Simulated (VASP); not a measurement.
Runs of VASP 6.6.1 on InSb. The structure is cubic, space group F-43m (No. 216). Conventional cell: a = 6.633 Å, b = 6.633 Å, c = 6.633 Å, α = 90.00°, β = 90.00°, γ = 90.00°. Within 3.8 Å of In (site symmetry -43m) lie 4 Sb at 2.87 Å. Within 3.8 Å of Sb (site symmetry -43m) lie 4 In at 2.87 Å. 

```tsv
task	level	U	k mesh	cutoff (eV)	smearing	gap on the mesh (eV)	pressure (GPa)
single point	PBE	-	4 × 4 × 4	500	methfessel-paxton 0.04 eV	none	0.4
electric field gradients	PBE	-	4 × 4 × 4	400	gaussian 0.1 eV	none	0.4
single point	PBE+U	In d U = 4.7 eV	4 × 4 × 4	500	gaussian 0.1 eV	none	-0.1
single point	PBE	-	4 × 4 × 4	500	tetrahedron	none	0.4
single point	PBE+D3(BJ)	-	4 × 4 × 4, shifted	500	gaussian 0.1 eV	0.69	(a)
```

Alike in all rows: potentials or basis VASP PAW PBE potentials, release 64 (In_d, Sb); no spin polarisation; cell as given.

Task: Estimate the missing entries.

Result: (a) -1.6.

Caveats: some runs use coarse meshes; semilocal functionals underestimate gaps, and a narrow one can read as zero; spin-orbit coupling is left out, which moves the levels of the heavy elements; U without spin polarisation on a metal has little footing (at least some runs); the U is typed as a test and isn't derived for this compound (at least some runs); tetrahedron occupations give inexact forces and stress in metals (at least some runs); three body term missing (at least some runs); a shifted mesh leaves out Γ, where band edges can lie (at least some runs).

A k mesh can miss the band edges, and the runs leave out spin-orbit coupling on In, Sb.

A gap of «none» marks levels without a gap at the run's occupations.

Cost: 5 timed runs behind this (inputs of 2 atoms) took 19 s to 3.5 min of wall time each (median 22 s), on one MPI rank of Intel Xeon 8259CL. For example: PBE+U single point, 19 s; PBE single point (2 runs), 22 to 25 s each; PBE+D3(BJ) single point, 3.5 min. Launch command: `mpirun -np 1 vasp_std > vasp.out`. This isn't a like-for-like benchmark. The hosts were shared with other jobs, which can slow a run.
